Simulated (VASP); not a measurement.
# ScB2Sb3 (Pm) in VASP: notebook

Runs on ScB2Sb3. Level: PBE. Tasks: single point, relaxation of cell and atoms.

All numbers are computed with VASP 6.6.1; they aren't measurements. Logs are shortened: lines on timing, memory, paths and dates and some standing lists are left out, and cuts for length are marked.

## Step 1: The cell of the first run

Symmetry: Pm, No. 6, monoclinic system. The conventional cell has a = 5.069 Å, b = 3.726 Å, c = 6.504 Å, α = 90.00°, β = 90.03°, γ = 90.00°. Sc (site symmetry m) has 3 B at 2.49 to 2.65 Å and 6 Sb at 3.19 to 3.24 Å within 3.3 Å. Within 3.0 Å of B (site symmetry m) lie 3 Sb at 2.24 Å and 2 Sc at 2.58 to 2.65 Å. Within 3.2 Å of B (site symmetry m) lie 4 Sb at 2.36 to 3.13 Å and 1 Sc at 2.49 Å. Sb (site symmetry m) has 2 B at 2.24 to 2.43 Å within 3.0 Å. Sb (site symmetry m) has 2 B at 2.24 Å within 3.0 Å. Sb (site symmetry m) has 2 B at 2.36 Å and 4 Sb at 3.13 to 3.18 Å and 2 Sc at 3.24 Å within 3.3 Å.

## Step 2: Single point, PBE

INCAR

```
SYSTEM = ScB2Sb3
PREC = Accurate
ENCUT = 520
EDIFF = 1E-6
ISMEAR = 0
SIGMA = 0.1
LREAL = .False.
LASPH = .True.
NELM = 60
ALGO = Normal
ISIF = 2
LWAVE = .False.
LCHARG = .False.
GGA = PE
NBANDS = 25
```

KPOINTS

```
regular mesh
0
Gamma
  8 10 6
  0 0 0
```

POSCAR

```
ScB2Sb3
1.0
    5.0691931995      0.0000000000      0.0248423074
    0.0000000000      3.7260148883      0.0000000000
   -0.0357537782      0.0000000000      6.5035136958
Sc B Sb
1 2 3
Direct
    0.4199384289      0.0000000000      0.4129621341
    0.9125606840      0.0000000000      0.3130641087
    0.4670478610      0.0000000000      0.7938430891
    0.8916354131      0.0000000000      0.9683475271
    0.9236868849      0.5000000000      0.5052464170
    0.3851307280      0.5000000000      0.0065367237
```

Potentials or basis: VASP PAW PBE potentials, release 64 (Sc_sv, B, Sb).

Run with:

```console
$ cat potpaw_PBE.64/Sc_sv/POTCAR potpaw_PBE.64/B/POTCAR potpaw_PBE.64/Sb/POTCAR > POTCAR
$ mpirun -np 1 vasp_std > vasp.out
```

OUTCAR:

```text
SYSTEM = ScB2Sb3
   PREC = Accurate
   ENCUT = 520
   EDIFF = 1E-6
   ISMEAR = 0
   LREAL = .False.
   LASPH = .True.
   NELM = 60
   ISIF = 2
   GGA = PE

 ion  position               nearest neighbor table
   1  0.420  0.000  0.413-   3 2.49   2 2.58   2 2.65   5 3.19   5 3.19   5 3.22   5 3.22   6 3.24
                             6 3.24
   2  0.913  0.000  0.313-   5 2.24   5 2.24   4 2.24   1 2.58   1 2.65
   3  0.467  0.000  0.794-   6 2.36   6 2.36   4 2.43   1 2.49
   4  0.892  0.000  0.968-   2 2.24   3 2.43   6 3.13   6 3.13   6 3.18   6 3.18   5 3.55   5 3.55

   5  0.924  0.500  0.505-   2 2.24   2 2.24   1 3.19   1 3.19   1 3.22   1 3.22   4 3.55   4 3.55

   6  0.385  0.500  0.007-   3 2.36   3 2.36   4 3.13   4 3.13   4 3.18   4 3.18   1 3.24   1 3.24

  LATTYP: Found a simple monoclinic cell.
 ALAT       =     5.0692540708
 B/A-ratio  =     0.7350223201
 C/A-ratio  =     1.2829524590
 COS(beta)  =    -0.0005969500

  Lattice vectors:

 A1 = (   5.0691931995,   0.0000000000,   0.0248423074)
 A2 = (   0.0000000000,   3.7260148883,   0.0000000000)
 A3 = (  -0.0357537782,   0.0000000000,   6.5035136958)

Analysis of symmetry for initial positions (statically):
=====================================================================
 Subroutine PRICEL returns:
 Original cell was already a primitive cell.

 Routine SETGRP: Setting up the symmetry group for a
 simple monoclinic supercell.

 Subroutine GETGRP returns: Found  2 space group operations
 (whereof  2 operations were pure point group operations)
 out of a pool of  4 trial point group operations.

The static configuration has the point symmetry C_1h.

Analysis of symmetry for dynamics (positions and initial velocities):
=====================================================================
 Subroutine PRICEL returns:
 Original cell was already a primitive cell.

 Routine SETGRP: Setting up the symmetry group for a
 simple monoclinic supercell.

 Subroutine GETGRP returns: Found  2 space group operations
 (whereof  2 operations were pure point group operations)
 out of a pool of  4 trial point group operations.

The dynamic configuration has the point symmetry C_1h.

 Subroutine INISYM returns: Found  2 space group operations
 (whereof  2 operations are pure point group operations),
 and found     1 'primitive' translations

----------------------------------------------------------------------------------------

                                     Primitive cell

  volume of cell :     122.8410

  direct lattice vectors                    reciprocal lattice vectors
     5.069193199  0.000000000  0.024842307     0.197264736  0.000000000  0.001084484
     0.000000000  3.726014888  0.000000000     0.000000000  0.268383254  0.000000000
    -0.035753778  0.000000000  6.503513696    -0.000753517  0.000000000  0.153758892

  length of vectors
     5.069254071  3.726014888  6.503611975     0.197267717  0.268383254  0.153760738

  position of ions in fractional coordinates (direct lattice)
     0.419938429  0.000000000  0.412962134
     0.912560684  0.000000000  0.313064109
     0.467047861  0.000000000  0.793843089
     0.891635413  0.000000000  0.968347527
     0.923686885  0.500000000  0.505246417
     0.385130728  0.500000000  0.006536724

  ion indices of the primitive-cell ions
   primitive index   ion index
                 1           1
                 2           2
                 3           3
                 4           4
                 5           5
                 6           6

----------------------------------------------------------------------------------------

 KPOINTS: regular mesh

Automatic generation of k-mesh.
 Grid dimensions read from file:
 generate k-points for:    8   10    6

 Generating k-lattice:

  Cartesian coordinates                     Fractional coordinates (reciprocal lattice)
     0.024658092  0.000000000  0.000135561     0.125000000  0.000000000 -0.000000000
     0.000000000  0.026838325  0.000000000     0.000000000  0.100000000  0.000000000
    -0.000125586  0.000000000  0.025626482     0.000000000  0.000000000  0.166666667

  Length of vectors
     0.024658465  0.026838325  0.025626790

  Shift w.r.t. Gamma in fractional coordinates (k-lattice)
     0.000000000  0.000000000  0.000000000

 Subroutine IBZKPT returns following result:
 ===========================================

 Found    156 irreducible k-points:

 Following reciprocal coordinates:
            Coordinates               Weight
  0.000000  0.000000  0.000000      1.000000
  0.125000  0.000000  0.000000      2.000000
  0.250000  0.000000  0.000000      2.000000
  0.375000  0.000000  0.000000      2.000000
  0.500000  0.000000  0.000000      1.000000
  0.000000  0.100000  0.000000      2.000000
[... 16 lines left out ...]
  0.250000  0.400000  0.000000      4.000000
  0.375000  0.400000  0.000000      4.000000
 [... further k-points ...]
   k-points           NKPTS =    156   k-points in BZ     NKDIM =    156   number of bands    NBANDS=     25
   number of dos      NEDOS =    301   number of ions     NIONS =      6
   total plane-waves  NPLWV =  53760
   dimension x,y,z NGX =    40 NGY =   28 NGZ =   48
   dimension x,y,z NGXF=    80 NGYF=   56 NGZF=   96
   ions per type =               1   2   3
   NGX,Y,Z   is equivalent  to a cutoff of  13.12, 12.49, 12.27 a.u.
   NGXF,Y,Z  is equivalent  to a cutoff of  26.24, 24.99, 24.54 a.u.
 SYSTEM =  ScB2Sb3
   PREC   = accura    normal or accurate (medium, high low for compatibility)
   ISTART =      0    job   : 0-new  1-cont  2-samecut
   ICHARG =      2    charge: 1-file 2-atom 10-const
   ISPIN  =      1    spin polarized calculation?
   LNONCOLLINEAR =      F non collinear calculations
   LSORBIT =      F    spin-orbit coupling
   LASPH  =      T    aspherical Exc in radial PAW
   ENCUT  =  520.0 eV  38.22 Ry    6.18 a.u.   9.43  6.93 12.09*2*pi/ulx,y,z
   NELM   =     60;   NELMIN=  2; NELMDL= -5     # of ELM steps
   EDIFF  = 0.1E-05   stopping-criterion for ELM
   LREAL  =      F    real-space projection
[... 7 lines left out ...]
   TEBEG  =    0.0;   TEEND  =   0.0 temperature during run
   PSTRESS=    0.0 pullay stress
   NELECT =      32.0000    total number of electrons
   NUPDOWN=      -1.0000    fix difference up-down
   EMIN   =  10.00;   EMAX   =-10.00  energy-range for DOS
   EFERMI =   0.00;   METHOD = LEGACY
   ISMEAR =     0;   SIGMA  =   0.10  broadening in eV -4-tet -1-fermi 0-gaus
   EFERMI_NEDOS =   21; number of points for ismear=-14 and -15
   IALGO  =     38    algorithm
   IMIX   =      4    mixing-type and parameters
     AMIX     =   0.40;   BMIX     =  1.00
     AMIX_MAG =   1.60;   BMIX_MAG =  1.00
  volume/ion in A,a.u.               =      20.47       138.16
  Fermi-wavevector in a.u.,A,eV,Ry     =   1.045547  1.975798 14.873475  1.093170
  Thomas-Fermi vector in A             =   2.180348
   LORBIT       =      0    0 simple, 1 ext, 2 COOP (PROOUT), +10 PAW based schemes
   GGA     = PE    functional components
   LHFCALC =     F    Hartree Fock is set to
   AEXX    =    0.0000 exact exchange contribution
   IVDW    =     0    specifies the selected vdW correction
   LEPSILON=     F    determine dielectric tensor
   LRPA    =     F    only Hartree local field effects (RPA)
 non-spin polarized calculation
 Gauss-broadening in eV      SIGMA  =   0.10
  energy-cutoff  :      520.00
  volume of cell :      122.84
 maximum number of plane-waves:      3338
 NGX is ok and might be reduce to    40
   NGX = 19   NGY = 13   NGZ = 25

 number of electron      32.0000003 magnetization

 Free energy of the ion-electron system (eV)
  ---------------------------------------------------
  ext. energy  EPLUGINS =         0.00000000
  ---------------------------------------------------
  free energy    TOTEN  =       -29.69269396 eV

  energy without entropy =      -29.67678726  energy(sigma->0) =      -29.68474061

 E-fermi :   6.7319     XC(G=0): -10.1802

 val. band max:        6.7230246850   @ k =   0.2500   0.3000   0.0000
 cond. band min:       6.7372191374   @ k =  -0.3750   0.2000   0.1667
 fundamental gap:      0.0141944524
 Fermi energy:         6.7319080173

 k-point     1 :       0.0000    0.0000    0.0000
  band No.  band energies     occupation
      1     -42.9266      2.00000
      2     -21.6038      2.00000
      3     -21.5411      2.00000
      4     -21.4848      2.00000
      5      -5.9832      2.00000
      6      -3.7560      2.00000
[... 17 lines left out ...]
     24      10.8078      0.00000
     25      11.1273      0.00000

 k-point     2 :       0.1250    0.0000    0.0000
  band No.  band energies     occupation
      1     -42.9266      2.00000
      2     -21.6037      2.00000
      3     -21.5412      2.00000
      4     -21.4852      2.00000
      5      -5.8987      2.00000
      6      -3.7539      2.00000
[... 17 lines left out ...]
     24      10.5964      0.00000
     25      11.1409      0.00000

 k-point     3 :       0.2500    0.0000    0.0000
  band No.  band energies     occupation
      1     -42.9266      2.00000
      2     -21.6035      2.00000
      3     -21.5415      2.00000
      4     -21.4861      2.00000
      5      -5.6489      2.00000
      6      -3.8140      2.00000
[... 17 lines left out ...]
     24      10.3647      0.00000
     25      11.1172      0.00000

 k-point     4 :       0.3750    0.0000    0.0000
  band No.  band energies     occupation
      1     -42.9265      2.00000
      2     -21.6034      2.00000
      3     -21.5418      2.00000
      4     -21.4869      2.00000
      5      -5.2512      2.00000
      6      -4.1213      2.00000
[... 17 lines left out ...]
     24      10.4107      0.00000
     25      10.9542      0.00000

 k-point     5 :       0.5000    0.0000    0.0000
  band No.  band energies     occupation
      1     -42.9265      2.00000
      2     -21.6033      2.00000
      3     -21.5419      2.00000
      4     -21.4873      2.00000
      5      -4.8648      2.00000
      6      -4.5217      2.00000
[... 17 lines left out ...]
     24      10.2658      0.00000
     25      11.0205      0.00000

 k-point     6 :       0.0000    0.1000    0.0000
  band No.  band energies     occupation
      1     -42.9262      2.00000
      2     -21.6091      2.00000
      3     -21.5405      2.00000
      4     -21.4842      2.00000
      5      -5.8805      2.00000
      6      -3.6566      2.00000
[... 17 lines left out ...]
     24      10.8528      0.00000
     25      11.0906      0.00000
[... 393 lines left out ...]
 k-point    21 :       0.0000    0.4000    0.0000
  band No.  band energies     occupation
      1     -42.9234      2.00000
      2     -21.6539      2.00000
      3     -21.5354      2.00000
      4     -21.4786      2.00000
      5      -4.3993      2.00000
      6      -2.5212      2.00000
[... 17 lines left out ...]
     24      10.6116      0.00000
     25      11.2514      0.00000

 k-point    22 :       0.1250    0.4000    0.0000
  band No.  band energies     occupation
      1     -42.9234      2.00000
      2     -21.6539      2.00000
      3     -21.5356      2.00000
      4     -21.4790      2.00000
      5      -4.3229      2.00000
      6      -2.4912      2.00000
[... 17 lines left out ...]
     24      10.7469      0.00000
     25      11.2188      0.00000

 k-point    23 :       0.2500    0.4000    0.0000
  band No.  band energies     occupation
      1     -42.9234      2.00000
      2     -21.6537      2.00000
      3     -21.5358      2.00000
      4     -21.4798      2.00000
      5      -4.1014      2.00000
      6      -2.4698      2.00000
[... 17 lines left out ...]
     24      10.8059      0.00000
     25      11.8100      0.00000

 k-point    24 :       0.3750    0.4000    0.0000
  band No.  band energies     occupation
      1     -42.9234      2.00000
      2     -21.6535      2.00000
      3     -21.5361      2.00000
      4     -21.4806      2.00000
      5      -3.7690      2.00000
      6      -2.7074      2.00000
[... 17 lines left out ...]
     24      10.9420      0.00000
     25      11.9782      0.00000

 [... further k-points ...]

------------------------ aborting loop because EDIFF is reached ----------------------------------------

  FORCE on cell =-STRESS in cart. coord.  units (eV):
  Direction    XX          YY          ZZ          XY          YZ          ZX
  --------------------------------------------------------------------------------------
  -------------------------------------------------------------------------------------
  Total        0.0402873      0.1949798      0.2322178      0.0000000      0.0000000      0.0208658
  in kB        0.5254550      2.5430626      3.0287467      0.0000000      0.0000000      0.2721464
  external PRESSURE =       2.0324214 kB  Pullay stress =       0.0000000 kB

 VOLUME and BASIS-vectors are now :
 -----------------------------------------------------------------------------
  energy-cutoff  :      520.00
  volume of cell :      122.84
      direct lattice vectors                 reciprocal lattice vectors
     5.069193199  0.000000000  0.024842307     0.197264736  0.000000000  0.001084484
     0.000000000  3.726014888  0.000000000     0.000000000  0.268383254  0.000000000
    -0.035753778  0.000000000  6.503513696    -0.000753517  0.000000000  0.153758892

 POSITION                                       TOTAL-FORCE (eV/Angst)
 -----------------------------------------------------------------------------------
      2.11398      0.00000      2.69614        -0.002702      0.000000     -0.005621
      4.61475      0.00000      2.05869         0.003039      0.000000     -0.025000
      2.33917      0.00000      5.17437        -0.003261      0.000000     -0.032891
      4.48525      0.00000      6.31981         0.018791      0.000000     -0.039641
      4.66428      1.86301      3.30882         0.000288      0.000000      0.072343
      1.95207      1.86301      0.05208        -0.016157      0.000000      0.030810
 -----------------------------------------------------------------------------------
    total drift:                                0.000159     -0.000000     -0.000930

  FREE ENERGIE OF THE ION-ELECTRON SYSTEM (eV)
  ---------------------------------------------------
  free  energy   TOTEN  =       -29.6926939588 eV

  energy  without entropy=      -29.6767872625  energy(sigma->0) =      -29.68474061
```

It took 7.3 min on 1 thread of Intel Xeon 8259CL, shared host; peak memory 0.57 GiB.

What came out:

- Free energy: -29.6927 eV
- Pressure: 0.2 GPa
- Largest force: 0.072 eV/Å
- Band gap on the k mesh: zero (bands 16 and 17 overlap by 1.25 eV)

Forces in eV/Å, atoms in the order of the input:
```
Sc  -0.003  0.000 -0.006
B    0.003  0.000 -0.025
B   -0.003  0.000 -0.033
Sb   0.019  0.000 -0.040
Sb   0.000  0.000  0.072
Sb  -0.016  0.000  0.031
```

Caveat: spin-orbit coupling is left out, which moves the levels of the heavy elements.

## Step 3: Relaxation of cell and atoms, PBE

INCAR

```
SYSTEM = ScB2Sb3
PREC = Accurate
ENCUT = 600
EDIFF = 1E-7
ISMEAR = 0
SIGMA = 0.1
LREAL = .FALSE.
LASPH = .TRUE.
NELM = 60
ALGO = Normal
ISIF = 3
LWAVE = .FALSE.
LCHARG = .FALSE.
GGA = PE
IBRION = 2
NSW = 90
EDIFFG = -0.04
```

KPOINTS

```
Automatic mesh
0
G
  6 4 2
  0 0 0
```

POSCAR

```
ScB2Sb3
1.0
    0.0000000000      3.7390875704      0.0000000000
   -4.9850297595      0.0000000000     -1.0245995134
   -2.5464152094      0.0000000000     12.6050319771
Sc B Sb
2 4 6
Direct
    0.0000000000      0.5845805124      0.2058556710
    0.0000000000      0.5837856549      0.7054519676
    0.0000000000      0.0904929501      0.1570641620
    0.0000000000      0.0890470914      0.6569193058
    0.0000000000      0.5243487376      0.3995395087
    0.0000000000      0.5248780116      0.8992016040
    0.0000000000      0.0994433043      0.9810784323
    0.0000000000      0.0988581502      0.4809469140
    0.5000000000      0.0863147389      0.2534589304
    0.5000000000      0.0859682618      0.7531603349
    0.5000000000      0.6164506247      0.0034524724
    0.5000000000      0.6158319622      0.5038706966
```

Potentials or basis: VASP PAW PBE potentials, release 64 (Sc_sv, B, Sb).

Run with:

```console
$ cat potpaw_PBE.64/Sc_sv/POTCAR potpaw_PBE.64/B/POTCAR potpaw_PBE.64/Sb/POTCAR > POTCAR
$ mpirun -np 1 vasp_std > vasp.out
```

It took 15 min on 1 thread of Intel Xeon 8259CL, shared host; peak memory 0.55 GiB.

The run converged. Its results:

```
Free energy                           : -59.4126 eV
Relaxed volume                        : 20.46 Å³/atom
Relaxed cell                          : a = 3.748 Å, b = 5.088 Å, c = 12.873 Å, α = 90.10°, β = 90.00°, γ = 90.00°
Space group after relaxing (to 0.1 Å) : Pm (No. 6)
Energy gained by relaxing             : 0.1 meV/atom
Ionic steps                           : 2
Pressure after relaxing               : -0.1 GPa
Largest force after relaxing          : 0.036 eV/Å
Band gap on the k mesh                : zero (bands 32 and 33 overlap by 1.21 eV)
```

Forces on the atoms (eV/Å):
```
Sc   0.007  0.000  0.012
Sc   0.006  0.000  0.021
B    0.000  0.000 -0.001
B   -0.007  0.000  0.000
B   -0.032  0.000 -0.007
B   -0.025  0.000 -0.002
Sb   0.004  0.000  0.002
Sb   0.011  0.000 -0.001
Sb   0.021  0.000 -0.029
Sb   0.021  0.000 -0.018
Sb  -0.002  0.000  0.018
Sb  -0.002  0.000  0.005
```

Stress tensor (GPa, compression positive):
```
-0.10  0.00 -0.10
 0.00 -0.13  0.00
-0.10  0.00 -0.08
```

Step by step:
| step | energy change (eV) | largest force (eV/Å) | pressure (GPa) | volume (Å³) |
| --- | --- | --- | --- | --- |
| 1 | 0.0000 | 0.0669 | 0.18 | 244.71 |
| 2 | -0.0015 | 0.0360 | -0.10 | 245.51 |

Final structure:
```cif
data_structure
_symmetry_space_group_name_H-M 'P 1'
_symmetry_Int_Tables_number 1
_cell_length_a 3.7484
_cell_length_b 5.0878
_cell_length_c 12.8732
_cell_angle_alpha 90.097
_cell_angle_beta 90.000
_cell_angle_gamma 90.000
_cell_volume 245.51
loop_
_atom_site_label
_atom_site_type_symbol
_atom_site_fract_x
_atom_site_fract_y
_atom_site_fract_z
_atom_site_occupancy
Sc1 Sc 0.00000 0.58450 0.20591 1
Sc2 Sc 0.00000 0.58368 0.70556 1
B1 B 0.00000 0.09053 0.15685 1
B2 B 0.00000 0.08916 0.65667 1
B3 B 0.00000 0.52461 0.39943 1
B4 B 0.00000 0.52502 0.89908 1
Sb1 Sb 0.00000 0.09940 0.98111 1
Sb2 Sb 0.00000 0.09870 0.48097 1
Sb3 Sb 0.50000 0.08615 0.25349 1
Sb4 Sb 0.50000 0.08577 0.75328 1
Sb5 Sb 0.50000 0.61653 0.00366 1
Sb6 Sb 0.50000 0.61596 0.50400 1
```

Levels at points of the mesh, in eV from the Fermi level:
| k point | band 30 | band 31 | band 32 | band 33 | band 34 | band 35 |
| --- | --- | --- | --- | --- | --- | --- |
| (0.00, 0.00, 0.00) | -0.49 | 0.36 | 0.61 | 0.83 | 1.35 | 1.43 |
| (0.50, 0.00, 0.00) | -1.26 | -0.90 | -0.62 | -0.42 | -0.36 | -0.30 |
| (0.00, 0.50, 0.00) | 0.12 | 0.24 | 0.35 | 0.52 | 0.73 | 1.09 |
| (0.50, 0.50, 0.00) | -0.97 | -0.58 | -0.39 | 0.31 | 1.07 | 1.80 |
| (0.00, 0.00, 0.50) | -0.64 | 0.07 | 0.07 | 1.10 | 1.10 | 1.77 |
| (0.50, 0.00, 0.50) | -1.34 | -0.89 | -0.89 | -0.33 | -0.33 | -0.31 |
| (0.00, 0.50, 0.50) | -0.10 | 0.37 | 0.38 | 0.63 | 0.64 | 0.99 |
| (0.50, 0.50, 0.50) | -1.12 | -1.06 | -1.05 | 1.13 | 1.13 | 1.75 |

Caveat: spin-orbit coupling is left out, which moves the levels of the heavy elements.
